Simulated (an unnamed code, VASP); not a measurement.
Two plane-wave programs on Mn2RuSe4

```
Mn Ru Se
1.0
     5.51177    0.00000    0.00000
     0.00000    5.51177    0.00000
     0.00000    0.00000    5.54090
Mn Ru Se
2 1 4
Direct
  0.00000 0.00000 0.00000
  0.50000 0.50000 0.00000
  0.00000 0.00000 0.50000
  0.22930 0.50000 0.68847
  0.77070 0.50000 0.68847
  0.50000 0.77070 0.31153
  0.50000 0.22930 0.31153
```

Alike in both runs: functional PBE; k mesh 2 × 2 × 3; occupations gaussian, width 0.15 eV; collinear spin.

The unnamed code relaxed the structure, and its values are those at the end. VASP's run is a single point on that final structure, the one shown.

```csv
,VASP,unnamed code
version,VASP 6.6.1,unnamed code
potentials or method,"VASP PAW PBE potentials, release 64 (Mn_pv, Ru_pv, Se)","scalar-relativistic, plane waves, PAW"
plane-wave cutoff (eV),520,420
valence electrons in the cell,64,110
```

```csv
,VASP,unnamed code,unnamed code less VASP
gap on the k mesh at the Fermi level (eV),none,none,-
pressure (GPa),0.2,0.1,-0.05
rms of the force components (eV/Å),0.033,0.030,-0.0032
net moment per atom (μB),0.87,0.87,-0.001
size of the moment on the site where the two differ most (μB),2.87,2.70,-0.166
```

Site moments also hang on the region over which each program counts them. A gap of «none» marks a metal or a gap that the smearing closes. VASP's potentials hold 64 valence electrons a cell and the unnamed code's 110, so a difference there can come from the potentials and not from the codes. The unnamed code's warnings: seeded moment not kept.

The k mesh is coarse, so the values compare programs but aren't converged.

Time and hardware:

- unnamed code: 7.5 min of wall time on 1 thread of an Intel Xeon at 2.5 GHz (Skylake/Cascade Lake), started by `dft run input.yaml --threads 1 --pin off --max-ram 2560MiB --backend cpu --events-out ev --progress --plain --runs-dir out`.

Each time is that of a single run on a host shared with other jobs, which can slow it. The unnamed code's time covers its whole relaxation, of 10 steps. The unnamed code was a development build. These times show the scale of the cost.
